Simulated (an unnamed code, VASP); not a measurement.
# One calculation of Ni3Ge, two programs

Contents of INCAR:

```
  PREC = Accurate
  ENCUT = 600
  EDIFF = 1E-6
  ISMEAR = 1
  SIGMA = 0.1
  LREAL = F
  LASPH = T
  NELM = 200
  ALGO = Normal
  ISIF = 2
  LWAVE = F
  LCHARG = F
  ISPIN = 2
  MAGMOM = 1.2 -1.2 1.2 -1.2 1.2 -1.2 0 0
  LORBIT = 11
  LMAXMIX = 4
  GGA = CA
  NBANDS = 58
  GGA_COMPAT = F
```

The input KPOINTS:

```
Automatic mesh
0
Gamma
  2 5 5
```

File POSCAR:

```
Ni3Ge
1.0
    7.0606680000      0.0000000000      0.0000000000
    0.0000000000      3.5303340000      0.0000000000
    0.0000000000      0.0000000000      3.5303340000
Ni Ge
6 2
Direct
    0.2500000000      0.0000000000      0.5000000000
    0.0000000000      0.5000000000      0.5000000000
    0.2500000000      0.5000000000      0.0000000000
    0.7500000000      0.0000000000      0.5000000000
    0.5000000000      0.5000000000      0.5000000000
    0.7500000000      0.5000000000      0.0000000000
    0.0000000000      0.0000000000      0.0000000000
    0.5000000000      0.0000000000      0.0000000000
```

Input for the unnamed code:

```yaml
crystal:
  lattice:
    - [7.060668, 0.0, 0.0]
    - [0.0, 3.530334, 0.0]
    - [0.0, 0.0, 3.530334]
  atoms:
    - { symbol: Ni, position: [0.25, 0.0, 0.5], spin: 1.2 }
    - { symbol: Ni, position: [0.0, 0.5, 0.5], spin: -1.2 }
    - { symbol: Ni, position: [0.25, 0.5, 0.0], spin: 1.2 }
    - { symbol: Ge, position: [0.0, 0.0, 0.0] }
    - { symbol: Ni, position: [0.75, 0.0, 0.5], spin: -1.2 }
    - { symbol: Ni, position: [0.5, 0.5, 0.5], spin: 1.2 }
    - { symbol: Ni, position: [0.75, 0.5, 0.0], spin: -1.2 }
    - { symbol: Ge, position: [0.5, 0.0, 0.0] }
accuracy: low
basis:
  ecutwfc: 470.0
kpoints:
  mp_grid:
    grid: [2, 5, 5]
hamiltonian:
  xc: lda
magnetization:
  spin_polarized: true
scf:
  occupations:
    method: methfessel_paxton
    width: 0.1
output:
  eigenvalues: true
```

Alike in both runs: task single point; functional LDA; k mesh 2 × 5 × 5; occupations methfessel-paxton of order 1, width 0.1 eV; collinear spin.

|  | VASP | unnamed code |
| --- | --- | --- |
| version | VASP 6.6.1 | unnamed code |
| potentials or method | VASP PAW LDA potentials, release 64 (Ni, Ge_d), cutoff 600 eV | plane waves, PAW |
| valence electrons in the cell | 88 | 136 |

|  | VASP | unnamed code | unnamed code less VASP |
| --- | --- | --- | --- |
| gap on the k mesh at the Fermi level (eV) | none | none | - |
| net moment per atom (μB) | 0.00 | 0.00 | 0.000 |

LDA's correlation is that of Perdew and Zunger in VASP and of Perdew and Wang (1992) in the unnamed code. A gap of «none» marks a metal or a gap that the smearing closes. VASP's potentials hold 88 valence electrons a cell and the unnamed code's 136, so a difference there can come from the potentials and not from the codes. The unnamed code's warnings: seeded moment not kept, stability check not made.

The k mesh is coarse, so the values compare programs but aren't converged.
